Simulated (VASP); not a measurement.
Input of a VASP 6.6.1 run:

Contents of INCAR:

```
SYSTEM = Cu
PREC     = Accurate       ! precision mode
ENCUT    = 820            ! plane-wave cutoff, eV
EDIFF    = 1E-6           ! SCF threshold, eV
ISMEAR   = 0              ! smearing method
SIGMA    = 0.15           ! smearing width, eV
LREAL    = .False.        ! projectors in reciprocal space
LASPH    = .True.         ! aspherical terms in the spheres
NELM     = 120            ! most SCF steps
ALGO     = Normal         ! electronic algorithm
ISIF     = 2              ! what is computed and relaxed
LWAVE    = .False.        ! write WAVECAR
LCHARG   = .False.        ! write CHGCAR
GGA      = PE             ! functional
NBANDS   = 26             ! bands
GGA_COMPAT= .False.
```

Contents of KPOINTS:

```
regular mesh
0
Gamma
  24 24 12
  0 0 0
```

Contents of POSCAR:

```
Cu
1.0
    2.5974490865      0.0000000000      0.0000000000
   -1.2987245433      2.2494568940      0.0000000000
    0.0000000000      0.0000000000      3.9069424500
Cu
2
Direct
    0.3333333333      0.6666666667      0.2500000000
    0.6666666667      0.3333333333      0.7500000000
```

Potentials or basis: VASP PAW PBE potentials, release 64 (Cu_sv_GW).

Launch:

```console
$ cat potpaw_PBE.64/Cu_sv_GW/POTCAR > POTCAR
$ mpirun -np 1 vasp_std > vasp.out
```

Question: What does it give for the band gap on the k mesh?

Answer: Zero (bands 19 and 20 overlap by 5.64 eV).

Question: What does it give for the pressure?

Answer: 6.9 GPa.

Stress tensor (GPa, compression positive):
```
 1.64  0.00  0.00
 0.00  1.64  0.00
 0.00  0.00 17.48
```

Caveat: the cell differs from its parent crystal (strain +0.025 along x and y, -0.050 along z); the stress differs along the axes, from 2 to 17 GPa.

Cost: the PBE single point behind this (2 atoms in its input) took 8.7 min on one MPI rank of AMD EPYC 7R13 (Zen 3). The host was shared with other jobs.
